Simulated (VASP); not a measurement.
Runs of VASP 6.6.1 on AlCo (rocksalt type). The structure is that of space group Fm-3m (No. 225), or close to it. The cells are those of the table. 

```tsv
task	cell	cutoff (eV)	gap on the mesh (eV)	pressure (GPa)
single point	a = 3.349 Å, angles 60.0°, 2 atoms	520	none	-0.2
single point	a = 3.281 Å, angles 60.0°, 2 atoms	520	none	9.0
single point	a = 2.744 Å, angles 60.0°, 2 atoms	520	none	(a)
single point	a = 3.109 Å, angles 60.0°, 2 atoms	520	none	46.3
single point	a = 3.209 Å, angles 60.0°, 2 atoms	520	none	21.6
single point	a = 3.002 Å, angles 60.0°, 2 atoms	520	none	84.8
relaxation of cell and atoms	relaxed from a = 3.414 Å, angles 60.0°, 2 atoms	600	none	0.0
single point	a = 2.886 Å, angles 60.0°, 2 atoms	520	none	(b)
```

Alike in all rows: level r2SCAN; potentials or basis VASP PAW PBE potentials, release 64 (Co, Al); no spin polarisation; k mesh 15 × 15 × 15; smearing fermi-dirac 0.08 eV.

Question: Estimate the missing entries.

Answer: (a) 266.5; (b) 146.4.

Caveats: the PAW data sets were made with another functional, which shifts forces and pressure a little; the run has no spin polarisation; the cell stands under pressure (at least some runs).

A gap of «none» marks levels without a gap at the run's occupations.

Wall time of the runs with 2 atoms in the input: r2SCAN single point (7 runs), 1.7 to 4.2 min each; r2SCAN cell relaxation, 9.7 min. They ran on one MPI rank of Intel Xeon 8259CL. Launch command: `mpirun -np 1 vasp_std > vasp.out`. Each time covers all that its run computed. The hosts were shared with other jobs.
